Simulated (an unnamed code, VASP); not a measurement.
# One calculation of Tl, two programs

```
Tl
1.0
     3.54008    0.00000    0.00000
    -1.77004    3.06580    0.00000
     0.00000    0.00000   11.48923
Tl
4
Cartesian
  0.0000 0.0000 0.0000
  0.0000 0.0000 5.7446
  0.0000 2.0439 2.8723
  1.7700 1.0219 8.6169
```

Alike in both runs: functional PBE; k mesh 12 × 12 × 4; occupations gaussian, width 0.1 eV; no spin polarisation.

The unnamed code relaxed the structure, and its values are those at the end. VASP's run is a single point on that final structure, the one shown.

```csv
,VASP,unnamed code
version,VASP 6.6.1,unnamed code
potentials or method,"VASP PAW PBE potentials, release 64 (Tl_d)","scalar-relativistic, plane waves, PAW"
plane-wave cutoff (eV),520,420
valence electrons in the cell,52,52
```

The unnamed code gave:

| Item | Value |
| --- | --- |
| gap on the k mesh at the Fermi level (eV) | none |
| pressure (GPa) | 0.0 |

Task: Which values does VASP return?

Result: gap on the k mesh at the Fermi level (eV): none; pressure (GPa): -0.1.

A gap of «none» marks a metal or a gap that the smearing closes.

Spin-orbit coupling is off throughout.

Cost of the runs:

- unnamed code: 70 s of wall time on 1 thread of an Arm Neoverse V1, started by `dft run input.yaml --threads 1 --pin off --max-ram 2560MiB --backend cpu --events-out ev --progress --plain --runs-dir out`.

Each run was timed once on a shared host, so it is rough. The unnamed code's time covers its whole relaxation, of 6 steps. The unnamed code was a development build. These times show the scale of the cost.
